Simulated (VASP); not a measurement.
# TlOs (L11 type) (R-3m) in VASP: electric field gradients with r2SCAN

Aim: the electric field gradients of TlOs (L11 type) with r2SCAN.

Everything below comes from runs of VASP 6.6.1. Logs are shortened: lines on timing, memory, paths and dates and some standing lists are left out, and cuts for length are marked.

**1. The cell of the first run**

It takes space group R-3m (No. 166, trigonal). Conventional cell: a = 3.044 Å, b = 3.044 Å, c = 13.041 Å, α = 90.00°, β = 90.00°, γ = 120.00°. Within 3.7 Å of Os (site symmetry -3m) lie 6 Tl at 2.80 Å and 6 Os at 3.04 Å. Within 3.7 Å of Tl (site symmetry -3m) lie 6 Os at 2.80 Å and 6 Tl at 3.04 Å.

**2. Electric field gradients, r2SCAN (17.44 Å³/atom)**

The input, POSCAR:

```
TlOs
1.0
    1.5218822827     -0.8786591456      4.3471560815
    0.0000000000      1.7573182912      4.3471560815
   -1.5218822827     -0.8786591456      4.3471560815
Os Tl
1 1
Direct
    0.0000000000      0.0000000000      0.0000000000
    0.5000000000      0.5000000000      0.5000000000
```

The input, INCAR.step1:

```
PREC = Accurate
ENCUT = 520
ISMEAR = -1
SIGMA = 0.05
LREAL = False
LASPH = True
NELM = 80
NBANDS = 18
GGA = PE
ALGO = Normal
EDIFF = 1E-4
LWAVE = True
LCHARG = False
```

The input, INCAR.step2:

```
PREC = Accurate
ENCUT = 520
EDIFF = 1E-8
ISMEAR = -1
SIGMA = 0.05
LREAL = False
LASPH = True
NELM = 80
ALGO = Normal
ISIF = 2
LWAVE = False
LCHARG = False
METAGGA = R2SCAN
LMIXTAU = True
LEFG = True
NBANDS = 18
ISTART = 1
```

The input, KPOINTS:

```
regular mesh
0
Gamma
  12 12 12
```

Potentials or basis: VASP PAW PBE potentials, release 64 (Os, Tl_d).

On the command line:

```bash
$ cat potpaw_PBE.64/Os/POTCAR potpaw_PBE.64/Tl_d/POTCAR > POTCAR
$ cp INCAR.step1 INCAR
$ mpirun -np 1 vasp_std > vasp.out
$ cp INCAR.step2 INCAR
$ mpirun -np 1 vasp_std > vasp.out
```

OUTCAR:

```text
PREC = Accurate
   ENCUT = 520
   EDIFF = 1E-8
   ISMEAR = -1
   LREAL = False
   LASPH = True
   NELM = 80
   ISIF = 2
   METAGGA = R2SCAN
   ISTART = 1

 ion  position               nearest neighbor table
   1  0.000  0.000  0.000-   2 2.80   2 2.80   2 2.80   2 2.80   2 2.80   2 2.80
   2  0.500  0.500  0.500-   1 2.80   1 2.80   1 2.80   1 2.80   1 2.80   1 2.80

  LATTYP: Found a trigonal (rhomboedric) cell.
 ALAT       =     4.6889160340
 COS(alpha) =     0.7893084072

  Lattice vectors:

 A1 = (   1.5218822827,  -0.8786591456,   4.3471560815)
 A2 = (   0.0000000000,   1.7573182912,   4.3471560815)
 A3 = (  -1.5218822827,  -0.8786591456,   4.3471560815)

Analysis of symmetry for initial positions (statically):
=====================================================================
 Subroutine PRICEL returns:
 Original cell was already a primitive cell.

 Routine SETGRP: Setting up the symmetry group for a
 trigonal (rhombohedral) supercell.

 Subroutine GETGRP returns: Found 12 space group operations
 (whereof 12 operations were pure point group operations)
 out of a pool of 12 trial point group operations.

The static configuration has the point symmetry D_3d.

Analysis of symmetry for dynamics (positions and initial velocities):
=====================================================================
 Subroutine PRICEL returns:
 Original cell was already a primitive cell.

 Routine SETGRP: Setting up the symmetry group for a
 trigonal (rhombohedral) supercell.

 Subroutine GETGRP returns: Found 12 space group operations
 (whereof 12 operations were pure point group operations)
 out of a pool of 12 trial point group operations.

The dynamic configuration has the point symmetry D_3d.

 Subroutine INISYM returns: Found 12 space group operations
 (whereof 12 operations are pure point group operations),
 and found     1 'primitive' translations

----------------------------------------------------------------------------------------

                                     Primitive cell

  volume of cell :      34.8785

  direct lattice vectors                    reciprocal lattice vectors
     1.521882283 -0.878659146  4.347156081     0.328540522 -0.189682959  0.076678483
     0.000000000  1.757318291  4.347156081     0.000000000  0.379365918  0.076678483
    -1.521882283 -0.878659146  4.347156081    -0.328540522 -0.189682959  0.076678483

  length of vectors
     4.688916034  4.688916034  4.688916034     0.387037581  0.387037581  0.387037581

  position of ions in fractional coordinates (direct lattice)
     0.000000000  0.000000000  0.000000000
     0.500000000  0.500000000  0.500000000

  ion indices of the primitive-cell ions
   primitive index   ion index
                 1           1
                 2           2

----------------------------------------------------------------------------------------

 KPOINTS: regular mesh

Automatic generation of k-mesh.
 Grid dimensions read from file:
 generate k-points for:   12   12   12

 Generating k-lattice:

  Cartesian coordinates                     Fractional coordinates (reciprocal lattice)
     0.027378377 -0.015806913  0.006389874     0.083333333 -0.000000000  0.000000000
     0.000000000  0.031613826  0.006389874    -0.000000000  0.083333333 -0.000000000
    -0.027378377 -0.015806913  0.006389874     0.000000000 -0.000000000  0.083333333

  Length of vectors
     0.032253132  0.032253132  0.032253132

  Shift w.r.t. Gamma in fractional coordinates (k-lattice)
     0.000000000  0.000000000  0.000000000

 Subroutine IBZKPT returns following result:
 ===========================================

 Found    189 irreducible k-points:

 Following reciprocal coordinates:
            Coordinates               Weight
  0.000000  0.000000  0.000000      1.000000
  0.083333  0.000000  0.000000      6.000000
  0.166667  0.000000  0.000000      6.000000
  0.250000  0.000000  0.000000      6.000000
  0.333333  0.000000  0.000000      6.000000
  0.416667  0.000000  0.000000      6.000000
[... 16 lines left out ...]
  0.500000  0.166667  0.000000     12.000000
 -0.416667  0.166667  0.000000     12.000000
 [... further k-points ...]
   k-points           NKPTS =    189   k-points in BZ     NKDIM =    189   number of bands    NBANDS=     18
   number of dos      NEDOS =    301   number of ions     NIONS =      2
   total plane-waves  NPLWV =  46656
   dimension x,y,z NGX =    36 NGY =   36 NGZ =   36
   dimension x,y,z NGXF=    72 NGYF=   72 NGZF=   72
   ions per type =               1   1
   NGX,Y,Z   is equivalent  to a cutoff of  12.76, 12.76, 12.76 a.u.
   NGXF,Y,Z  is equivalent  to a cutoff of  25.53, 25.53, 25.53 a.u.
 SYSTEM =  unknown system
   PREC   = accura    normal or accurate (medium, high low for compatibility)
   ISTART =      1    job   : 0-new  1-cont  2-samecut
   ICHARG =      0    charge: 1-file 2-atom 10-const
   ISPIN  =      1    spin polarized calculation?
   LNONCOLLINEAR =      F non collinear calculations
   LSORBIT =      F    spin-orbit coupling
   LASPH  =      T    aspherical Exc in radial PAW
   ENCUT  =  520.0 eV  38.22 Ry    6.18 a.u.   8.72  8.72  8.72*2*pi/ulx,y,z
   NELM   =     80;   NELMIN=  2; NELMDL=  0     # of ELM steps
   EDIFF  = 0.1E-07   stopping-criterion for ELM
   LREAL  =      F    real-space projection
   EDIFFG = 0.1E-06   stopping-criterion for IOM
   NSW    =      0    number of steps for IOM
   IBRION =     -1    ionic relax: 0-MD 1-quasi-New 2-CG
   NFREE  =      0    steps in history (QN), initial steepest desc. (CG)
   ISIF   =      2    stress and relaxation
   ISYM   =      2    0-nonsym 1-usesym 2-fastsym
   POTIM  = 0.5000    time-step for ionic-motion
   TEBEG  =    0.0;   TEEND  =   0.0 temperature during run
   PSTRESS=    0.0 pullay stress
   NELECT =      21.0000    total number of electrons
   NUPDOWN=      -1.0000    fix difference up-down
   EMIN   =  10.00;   EMAX   =-10.00  energy-range for DOS
   EFERMI =   0.00;   METHOD = LEGACY
   ISMEAR =    -1;   SIGMA  =   0.05  broadening in eV -4-tet -1-fermi 0-gaus
   EFERMI_NEDOS =   21; number of points for ismear=-14 and -15
   IALGO  =     38    algorithm
   IMIX   =      4    mixing-type and parameters
     AMIX     =   0.40;   BMIX     =  1.00
     AMIX_MAG =   1.60;   BMIX_MAG =  1.00
  volume/ion in A,a.u.               =      17.44       117.69
  Fermi-wavevector in a.u.,A,eV,Ry     =   1.382384  2.612326 26.000525  1.910985
  Thomas-Fermi vector in A             =   2.507080
   LORBIT       =      0    0 simple, 1 ext, 2 COOP (PROOUT), +10 PAW based schemes
   METAGGA = R2SCAN    functional components
   LHFCALC =     F    Hartree Fock is set to
   AEXX    =    0.0000 exact exchange contribution
   IVDW    =     0    specifies the selected vdW correction
   LEPSILON=     F    determine dielectric tensor
   LRPA    =     F    only Hartree local field effects (RPA)
 non-spin polarized calculation
  energy-cutoff  :      520.00
  volume of cell :       34.88
 maximum number of plane-waves:       953
   NGX = 17   NGY = 17   NGZ = 17

 number of electron      21.0000000 magnetization

 Free energy of the ion-electron system (eV)
  ---------------------------------------------------
  ext. energy  EPLUGINS =         0.00000000
  ---------------------------------------------------
  free energy    TOTEN  =      -103.82344781 eV

  energy without entropy =     -103.81005739  energy(sigma->0) =     -103.81675260

 E-fermi :   9.5721     XC(G=0): -13.8970

 val. band max:        9.5637539124   @ k =   0.4167   0.3333   0.0833
 cond. band min:       9.5761707165   @ k =  -0.4167   0.4167   0.1667
 fundamental gap:      0.0124168041
 Fermi energy:         9.5721045685

 k-point     1 :       0.0000    0.0000    0.0000
  band No.  band energies     occupation
      1      -3.8804      2.00000
      2      -3.3480      2.00000
      3      -3.3480      2.00000
      4      -2.7907      2.00000
      5      -2.6378      2.00000
      6      -2.6378      2.00000
[... 10 lines left out ...]
     17      22.6656      0.00000
     18      26.2748      0.00000
[... 463 lines left out ...]
 k-point    24 :      -0.4167    0.1667    0.0000
  band No.  band energies     occupation
      1      -3.6791      2.00000
      2      -3.3362      2.00000
      3      -2.9480      2.00000
      4      -2.6761      2.00000
      5      -2.4738      2.00000
      6       4.1345      2.00000
[... 10 lines left out ...]
     17      20.5355      0.00000
     18      23.6141      0.00000

 [... further k-points ...]

------------------------ aborting loop because EDIFF is reached ----------------------------------------

  FORCE on cell =-STRESS in cart. coord.  units (eV):
  Direction    XX          YY          ZZ          XY          YZ          ZX
  --------------------------------------------------------------------------------------
  -------------------------------------------------------------------------------------
  Total        1.3356144      1.3356144      1.5969144      0.0000000     -0.0000000      0.0000000
  in kB       61.3527005     61.3527005     73.3557653      0.0000000     -0.0000000      0.0000000
  external PRESSURE =      65.3537221 kB  Pullay stress =       0.0000000 kB

 VOLUME and BASIS-vectors are now :
 -----------------------------------------------------------------------------
  energy-cutoff  :      520.00
  volume of cell :       34.88
      direct lattice vectors                 reciprocal lattice vectors
     1.521882283 -0.878659146  4.347156081     0.328540522 -0.189682959  0.076678483
     0.000000000  1.757318291  4.347156081     0.000000000  0.379365918  0.076678483
    -1.521882283 -0.878659146  4.347156081    -0.328540522 -0.189682959  0.076678483

 POSITION                                       TOTAL-FORCE (eV/Angst)
 -----------------------------------------------------------------------------------
      0.00000      0.00000      0.00000         0.000000     -0.000000      0.000000
      0.00000      0.00000      6.52073         0.000000      0.000000     -0.000000
 -----------------------------------------------------------------------------------
    total drift:                               -0.000000     -0.000000      0.000000

  FREE ENERGIE OF THE ION-ELECTRON SYSTEM (eV)
  ---------------------------------------------------
  free  energy   TOTEN  =      -103.8234478070 eV

  energy  without entropy=     -103.8100573882  energy(sigma->0) =     -103.81675260

 Electric field gradients (V/A^2)
---------------------------------------------------------------------
 ion       V_xx      V_yy      V_zz      V_xy      V_xz      V_yz
---------------------------------------------------------------------
   1      68.586    68.586  -137.172    -0.000    -0.000    -0.000
   2     218.707   218.707  -437.415     0.000    -0.000    -0.000
---------------------------------------------------------------------

 Electric field gradients after diagonalization (V/A^2)
 (convention: |V_zz| > |V_xx| > |V_yy|)
----------------------------------------------------------------------
 ion       V_xx      V_yy      V_zz     asymmetry (V_yy - V_xx)/ V_zz
----------------------------------------------------------------------
   1      68.586    68.586  -137.172       0.000
   2     218.707   218.707  -437.415       0.000
----------------------------------------------------------------------

           NMR quadrupolar parameters

 Cq : quadrupolar parameter    Cq=e*Q*V_zz/h
 eta: asymmetry parameters     (V_yy - V_xx)/ V_zz
 Q  : nuclear electric quadrupole moment in mb (millibarn)
----------------------------------------------------------------------
 ion       Cq(MHz)       eta       Q (mb)
----------------------------------------------------------------------
   1      -0.332       0.000       1.000
   2      -1.058       0.000       1.000
----------------------------------------------------------------------
```

It took 33 min on 1 thread of Oxide Virtual Turin-like, shared host; peak memory 0.27 GiB.

What came out:

| Item | Value |
| --- | --- |
| Free energy | -103.8234 eV |
| Pressure | 6.5 GPa |
| Band gap on the k mesh | zero (an odd number of electrons rules out a gap without spin polarisation) |
| Largest electric field gradient by atom | Os -137.2; Tl -437.4 V/Å² |

Electric field gradients, principal values (V/Å²):
```csv
atom,least,middle,greatest (by size)
1 Os,68.586,68.586,-137.172
2 Tl,218.707,218.707,-437.415
```

Caveat: the cell stands under pressure; without QUAD_EFG the Cq values of the log hold for a quadrupole moment of 1 mb, not for the nuclei; the PAW data sets were made with another functional, which shifts forces and pressure a little; spin-orbit coupling is left out, which moves the levels of the heavy elements.
